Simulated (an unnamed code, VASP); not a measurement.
# One calculation of Al3S4I, two programs

```
Al S I
1.0
    -3.72217   -0.06894    0.00462
     1.70667    7.60642   -0.04521
    -0.00392   -0.36872   -9.20456
Al S I
3 4 1
Cartesian
  0.6269 2.9070 -7.6754
  -1.2579 4.4959 -4.6564
  0.6298 3.1527 -1.5292
  -3.0493 1.2108 -9.1366
  -1.2319 2.8470 -6.3371
  0.5808 5.7391 -4.7020
  -1.2302 2.9775 -2.8572
  0.5763 5.4139 -0.0913
```

Change from the starting cell: cell x1, atoms moved at random (sigma 0.1 Å) and cell strained at random (1.5 %), then relaxed without symmetry.

Alike in both runs: functional PBE; k mesh 4 × 2 × 2; occupations gaussian, width 0.1 eV; no spin polarisation.

The unnamed code relaxed the structure, and its values are those at the end. VASP's run is a single point on that final structure, the one shown.

|  | VASP | unnamed code |
| --- | --- | --- |
| version | VASP 6.6.1 | unnamed code |
| potentials or method | VASP PAW PBE potentials, release 64 (Al, S, I) | scalar-relativistic, plane waves, PAW |
| plane-wave cutoff (eV) | 520 | 420 |
| valence electrons in the cell | 40 | 50 |

```csv
,VASP,unnamed code,unnamed code less VASP
gap on the k mesh at the Fermi level (eV),2.36,2.35,-0.008
least direct gap on the mesh (eV),2.43,2.43,-0.008
pressure (GPa),-0.1,0.0,+0.07
rms of the force components (eV/Å),0.006,0.005,-0.0006
```

VASP's potentials hold 40 valence electrons a cell and the unnamed code's 50, so a difference there can come from the potentials and not from the codes.

The k mesh is coarse, so the values compare programs but aren't converged. Neither program's run includes spin-orbit coupling.

Time and hardware:

- unnamed code: 20 s of wall time on 1 thread of an AMD EPYC 9R45 (Zen 5), started by `dft run input.yaml --threads 1 --pin off --max-ram 2560MiB --backend cpu --events-out ev --progress --plain --runs-dir out`.

Each time is that of a single run on a shared host, so it is rough. The unnamed code's time covers its whole relaxation, of 9 steps. The unnamed code was a development build. These times show the scale of the cost.
